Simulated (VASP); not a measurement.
# Ir (P6_3/mmc) in VASP: single point with LDA

Aim: the single point of Ir with LDA.

All numbers are computed with VASP 6.6.1; they aren't measurements. Logs are shortened: lines on timing, memory, paths and dates and some standing lists are left out, and cuts for length are marked.

## 1. The cell of the first run

It takes space group P6_3/mmc (No. 194, hexagonal). The conventional cell has a = 2.714 Å, b = 2.714 Å, c = 4.403 Å, α = 90.00°, β = 90.00°, γ = 120.00°. Within 3.6 Å of Ir (site symmetry -6m2) lie 12 Ir at 2.70 to 2.71 Å.

This isn't the form of Ir at room conditions, which is fcc.

## 2. Single point, LDA

File INCAR:

```
ALGO = Normal
EDIFF = 1E-6
ENCUT = 560
GGA_COMPAT = F
ISIF = 2
ISMEAR = -1
LASPH = T
LCHARG = F
LREAL = F
LWAVE = F
NBANDS = 24
NELM = 120
PREC = Accurate
SIGMA = 0.05
```

File KPOINTS:

```
k-points
0
Gamma
  9 9 5
```

File POSCAR:

```
Ir
1.0
    2.7136037949      0.0000000000      0.0000000000
   -1.3568018974      2.3500498221      0.0000000000
    0.0000000000      0.0000000000      4.4025880048
Ir
2
Direct
    0.3333333333      0.6666666667      0.2500000000
    0.6666666667      0.3333333333      0.7500000000
```

Potentials or basis: VASP PAW LDA potentials, release 64 (Ir_sv_GW).

Command:

```sh
cat potpaw_LDA.64/Ir_sv_GW/POTCAR > POTCAR
mpirun -np 1 vasp_std > vasp.out
```

OUTCAR:

```text
EDIFF = 1E-6
   ENCUT = 560
   ISIF = 2
   ISMEAR = -1
   LASPH = T
   LREAL = F
   NELM = 120
   PREC = Accurate

 ion  position               nearest neighbor table
   1  0.333  0.667  0.250-   2 2.70   2 2.70   2 2.70   2 2.70   2 2.70   2 2.70
   2  0.667  0.333  0.750-   1 2.70   1 2.70   1 2.70   1 2.70   1 2.70   1 2.70

  LATTYP: Found a hexagonal cell.
 ALAT       =     2.7136037949
 C/A-ratio  =     1.6224137116

  Lattice vectors:

 A1 = (   2.7136037949,   0.0000000000,   0.0000000000)
 A2 = (  -1.3568018974,   2.3500498221,   0.0000000000)
 A3 = (   0.0000000000,   0.0000000000,   4.4025880048)

Analysis of symmetry for initial positions (statically):
=====================================================================
 Subroutine PRICEL returns:
 Original cell was already a primitive cell.

 Routine SETGRP: Setting up the symmetry group for a
 hexagonal supercell.

 Subroutine GETGRP returns: Found 24 space group operations
 (whereof 12 operations were pure point group operations)
 out of a pool of 24 trial point group operations.

The static configuration has the point symmetry D_3d.
 The point group associated with its full space group is D_6h.

Analysis of symmetry for dynamics (positions and initial velocities):
=====================================================================
 Subroutine PRICEL returns:
 Original cell was already a primitive cell.

 Routine SETGRP: Setting up the symmetry group for a
 hexagonal supercell.

 Subroutine GETGRP returns: Found 24 space group operations
 (whereof 12 operations were pure point group operations)
 out of a pool of 24 trial point group operations.

The dynamic configuration has the point symmetry D_3d.
 The point group associated with its full space group is D_6h.

 Subroutine INISYM returns: Found 24 space group operations
 (whereof 12 operations are pure point group operations),
 and found     1 'primitive' translations

----------------------------------------------------------------------------------------

                                     Primitive cell

  volume of cell :      28.0758

  direct lattice vectors                    reciprocal lattice vectors
[... 79 lines left out ...]
   ISTART =      0    job   : 0-new  1-cont  2-samecut
   ICHARG =      2    charge: 1-file 2-atom 10-const
   ISPIN  =      1    spin polarized calculation?
   LNONCOLLINEAR =      F non collinear calculations
   LSORBIT =      F    spin-orbit coupling
   LASPH  =      T    aspherical Exc in radial PAW
   ENCUT  =  560.0 eV  41.16 Ry    6.42 a.u.   5.24  5.24  8.49*2*pi/ulx,y,z
   NELM   =    120;   NELMIN=  2; NELMDL= -5     # of ELM steps
   EDIFF  = 0.1E-05   stopping-criterion for ELM
   LREAL  =      F    real-space projection
   EDIFFG = 0.1E-04   stopping-criterion for IOM
   NSW    =      0    number of steps for IOM
   IBRION =     -1    ionic relax: 0-MD 1-quasi-New 2-CG
   NFREE  =      0    steps in history (QN), initial steepest desc. (CG)
   ISIF   =      2    stress and relaxation
   ISYM   =      2    0-nonsym 1-usesym 2-fastsym
   POTIM  = 0.5000    time-step for ionic-motion
   TEBEG  =    0.0;   TEEND  =   0.0 temperature during run
   PSTRESS=    0.0 pullay stress
   NELECT =      34.0000    total number of electrons
   NUPDOWN=      -1.0000    fix difference up-down
   EMIN   =  10.00;   EMAX   =-10.00  energy-range for DOS
   EFERMI =   0.00;   METHOD = LEGACY
   ISMEAR =    -1;   SIGMA  =   0.05  broadening in eV -4-tet -1-fermi 0-gaus
   EFERMI_NEDOS =   21; number of points for ismear=-14 and -15
   IALGO  =     38    algorithm
   IMIX   =      4    mixing-type and parameters
     AMIX     =   0.40;   BMIX     =  1.00
     AMIX_MAG =   1.60;   BMIX_MAG =  1.00
  volume/ion in A,a.u.               =      14.04        94.73
  Fermi-wavevector in a.u.,A,eV,Ry     =   1.744981  3.297535 41.429162  3.044958
  Thomas-Fermi vector in A             =   2.816756
   LORBIT       =      0    0 simple, 1 ext, 2 COOP (PROOUT), +10 PAW based schemes
   GGA     = CA    functional components
   LHFCALC =     F    Hartree Fock is set to
   AEXX    =    0.0000 exact exchange contribution
   IVDW    =     0    specifies the selected vdW correction
   LEPSILON=     F    determine dielectric tensor
   LRPA    =     F    only Hartree local field effects (RPA)
 non-spin polarized calculation
  energy-cutoff  :      560.00
  volume of cell :       28.08
 maximum number of plane-waves:       860
 NGX is ok and might be reduce to    24

 number of electron      34.0000000 magnetization

 Free energy of the ion-electron system (eV)
  ---------------------------------------------------
  ext. energy  EPLUGINS =         0.00000000
  ---------------------------------------------------
  free energy    TOTEN  =       -21.65550230 eV

  energy without entropy =      -21.63627860  energy(sigma->0) =      -21.64589045

 E-fermi :  12.8631     XC(G=0): -14.8339

 val. band max:       12.8214972492   @ k =   0.4444   0.1111   0.2000
 cond. band min:      12.8656560449   @ k =   0.3333   0.3333   0.0000
 fundamental gap:      0.0441587957
 Fermi energy:        12.8631285500

 k-point     1 :       0.0000    0.0000    0.0000
  band No.  band energies     occupation
      1     -79.7458      2.00000
      2     -79.6747      2.00000
      3     -37.2617      2.00000
      4     -36.5103      2.00000
      5     -36.5103      2.00000
      6     -36.4263      2.00000
[... 637 lines left out ...]
     23      24.3115      0.00000
     24      25.1520      0.00000

 [... further k-points ...]

------------------------ aborting loop because EDIFF is reached ----------------------------------------

  FORCE on cell =-STRESS in cart. coord.  units (eV):
  Direction    XX          YY          ZZ          XY          YZ          ZX
  --------------------------------------------------------------------------------------
  -------------------------------------------------------------------------------------
  Total       -0.7393786     -0.7393786     -0.7568225     -0.0000000      0.0000000     -0.0000000
  in kB      -42.1935322    -42.1935322    -43.1889895     -0.0000000      0.0000000     -0.0000000
  external PRESSURE =     -42.5253513 kB  Pullay stress =       0.0000000 kB

 VOLUME and BASIS-vectors are now :
 -----------------------------------------------------------------------------
  energy-cutoff  :      560.00
  volume of cell :       28.08
      direct lattice vectors                 reciprocal lattice vectors
     2.713603795  0.000000000  0.000000000     0.368513636  0.212761447  0.000000000
    -1.356801897  2.350049822  0.000000000     0.000000000  0.425522893  0.000000000
     0.000000000  0.000000000  4.402588005     0.000000000  0.000000000  0.227139128

 POSITION                                       TOTAL-FORCE (eV/Angst)
 -----------------------------------------------------------------------------------
     -0.00000      1.56670      1.10065         0.000000     -0.000000      0.000000
      1.35680      0.78335      3.30194        -0.000000      0.000000      0.000000
 -----------------------------------------------------------------------------------
    total drift:                               -0.000001      0.000000     -0.000000

  FREE ENERGIE OF THE ION-ELECTRON SYSTEM (eV)
  ---------------------------------------------------
  free  energy   TOTEN  =       -21.6555022977 eV

  energy  without entropy=      -21.6362786020  energy(sigma->0) =      -21.64589045
```

Wall time 24 s (1 thread of AMD EPYC 7R13 (Zen 3), shared host); peak memory 0.12 GiB.

Results:

| Property | Result |
| --- | --- |
| Free energy | -21.6555 eV |
| Pressure | -4.3 GPa |
| Band gap on the k mesh | zero (bands 17 and 18 overlap by 3.13 eV) |

Stress tensor (GPa, compression positive):
```
-4.22  0.00  0.00
 0.00 -4.22  0.00
 0.00  0.00 -4.32
```

Caveat: the cell stands under tension; spin-orbit coupling is left out, which moves the levels of the heavy elements.

The gap in the log of VASP goes by the Fermi energy; the results here count the filled bands.